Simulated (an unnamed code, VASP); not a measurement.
**Two plane-wave programs on GaSb**

```
Ga Sb
1.0
     4.26217    0.00000    0.00000
    -2.13108    3.69115    0.00000
     0.00000    0.00000   28.00000
Ga Sb
1 1
Direct
  0.33333 0.66667 0.51258
  0.66667 0.33333 0.48742
```

Change from the starting cell: biaxial strain -0.020, atoms relaxed.

Alike in both runs: task relaxation of the atoms; functional PBE; dispersion D3(BJ); k mesh 12 × 12 × 1; occupations gaussian, width 0.01 eV; no spin polarisation.

|  | VASP | unnamed code |
| --- | --- | --- |
| version | VASP 6.6.1 | unnamed code |
| potentials or method | VASP PAW PBE potentials, release 64 (Ga_d, Sb), cutoff 450 eV | scalar-relativistic, plane waves, PAW |
| valence electrons in the cell | 18 | 28 |

|  | VASP | unnamed code | unnamed code less VASP |
| --- | --- | --- | --- |
| gap on the k mesh at the Fermi level, each at its own relaxed structure (eV) | 1.01 | 1.04 | +0.025 |

VASP's potentials hold 18 valence electrons a cell and the unnamed code's 28, so a difference there can come from the potentials and not from the codes. The unnamed code's warnings: stress scf threshold loose.

Neither program's run includes spin-orbit coupling.

Cost of the runs:

- unnamed code: 40 s of wall time on 1 thread of an Intel Xeon 6975P-C (Granite Rapids), started by `dft run input.yaml --threads 1 --pin off --max-ram 2560MiB --backend cpu --events-out ev --progress --plain --runs-dir out`.

Each run was timed once on a host shared with other jobs, which can slow it. The unnamed code's time covers its whole relaxation, of 4 steps. The unnamed code was a development build. These times show the scale of the cost.
